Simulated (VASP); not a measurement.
Si2W:

```xyz
3
Lattice="-1.6069 1.6069 3.9150 1.6069 -1.6069 3.9150 1.6069 1.6069 -3.9150" Properties=species:S:1:pos:R:3 pbc="T T T"
W     0.0000    0.0000    0.0000
Si    0.0000    0.0000    5.2092
Si    0.0000    0.0000    2.6207
```

```yaml
Program: VASP 6.6.1
Task: relaxation of cell and atoms
Functional: BLYP
Potentials_or_basis: VASP PAW PBE potentials, release 64 (W_sv, Si)
Cutoff: 600 eV
k_mesh: 12 × 12 × 12
Occupations: fermi-dirac, width 0.05 eV
Spin: no spin polarisation
```

At the start: pressure 13.4 GPa; volume 13.48 Å³/atom.

Task: Where does the relaxation end?

Result: Over 7 steps the energy falls by 35.1 meV/atom and the volume is 14.37 Å³/atom (+6.6 %); space group I4/mmm (No. 139, to 0.1 Å) before and after.

The path:
```tsv
step	energy change (eV)	largest force (eV/Å)	pressure (GPa)	volume (Å³)
1	0.0000	0.0134	13.37	40.44
2	0.1085	0.3671	-14.27	47.38
3	-0.1028	0.1626	-0.32	43.11
4	-0.1029	0.1592	-0.03	43.05
5	-0.1050	0.0489	0.01	43.09
6	-0.1050	0.0505	0.00	43.09
7	-0.1053	0.0036	0.02	43.10
```

Final structure:
```cif
data_structure
_symmetry_space_group_name_H-M 'P 1'
_symmetry_Int_Tables_number 1
_cell_length_a 4.6108
_cell_length_b 4.6108
_cell_length_c 4.6108
_cell_angle_alpha 138.192
_cell_angle_beta 138.192
_cell_angle_gamma 60.610
_cell_volume 43.10
loop_
_atom_site_label
_atom_site_type_symbol
_atom_site_fract_x
_atom_site_fract_y
_atom_site_fract_z
_atom_site_occupancy
W1 W 0.00000 0.00000 0.00000 1
Si1 Si 0.66414 0.66414 0.00000 1
Si2 Si 0.33586 0.33586 0.00000 1
```

Caveat: the PAW data sets were made with another functional, which shifts forces and pressure a little.

The BLYP cell relaxation behind this (3 atoms in its input) took 17 min (wall time) on one MPI rank of AMD EPYC 7R43 (Zen 3). Command: `mpirun -np 1 vasp_std > vasp.out`. The host was shared, so the time is rough.
